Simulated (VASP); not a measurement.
BaTiO3: single point with PBE+U

BaTiO3, a slab with vacuum:

```
CELL_PARAMETERS angstrom
3.99448 0.00000 0.00000
0.14915 4.07233 0.00000
0.00000 0.00000 12.85745
ATOMIC_POSITIONS crystal
Ba 0.00020 0.97257 0.08461
Ti 0.49612 0.46143 0.21494
O 0.00697 0.49296 0.22561
O 0.50321 0.48260 0.07300
O 0.50690 0.99964 0.22311
```

| Item | Value |
| --- | --- |
| Program | VASP 6.6.1 |
| Task | single point |
| Functional | PBE |
| Potentials or basis | VASP PAW PBE potentials, release 64 (Ba_sv, Ti_sv, O) |
| Cutoff | 520 eV |
| k mesh | 5 × 5 × 1, shifted |
| Occupations | fermi-dirac, width 0.1 eV |
| Spin | collinear spin, zero start |
| Starting moments | [0.0, 0.0, 0.0, 0.0, 0.0] μB |
| Hubbard terms | Ti d U = 3.97 eV, J = 0.56 eV |

| Item | Value |
| --- | --- |
| Largest force | 0.508 eV/Å |
| Band gap on the k mesh | 2.68 eV (least direct gap 3.35 eV) |
| Net moment | 0.00 μB per cell |
| Valence electrons inside the program's atomic spheres | Ba 7.99; Ti 10.18; O 5.01, 5.00 (each value once) |

Forces on the atoms (eV/Å):
```
Ba   0.011  0.032 -0.289
Ti   0.127  0.364  0.331
O   -0.120 -0.031  0.180
O    0.004  0.001 -0.422
O   -0.021 -0.367  0.200
```

Levels at points of the mesh, in eV from the valence-band top:
Spin up:
```tsv
k point	band 17	band 18	band 19	band 20	band 21	band 22	band 23	band 24
(0.50, 0.50, 0.00)	-2.32	-1.05	-0.98	0.00	3.89	4.00	4.33	4.36
```
Spin down:
```tsv
k point	band 18	band 19	band 20	band 21	band 22	band 23
(0.50, 0.50, 0.00)	-1.05	-0.98	0.00	3.89	4.00	4.33
```

Eigenvalues of the final occupation matrices:
```csv
site,spin,trace,eigenvalues
site 2 d,1,0.86,0.12 0.12 0.12 0.24 0.27
site 2 d,2,0.86,0.12 0.12 0.12 0.24 0.27
```

It took 7.9 min on 1 thread of Intel Xeon 8259CL, on a shared host, peak memory 0.4 GiB.

Caveat: there is no dipole correction, which matters where the two faces differ; spin-orbit coupling is left out, which moves the levels of the heavy elements.
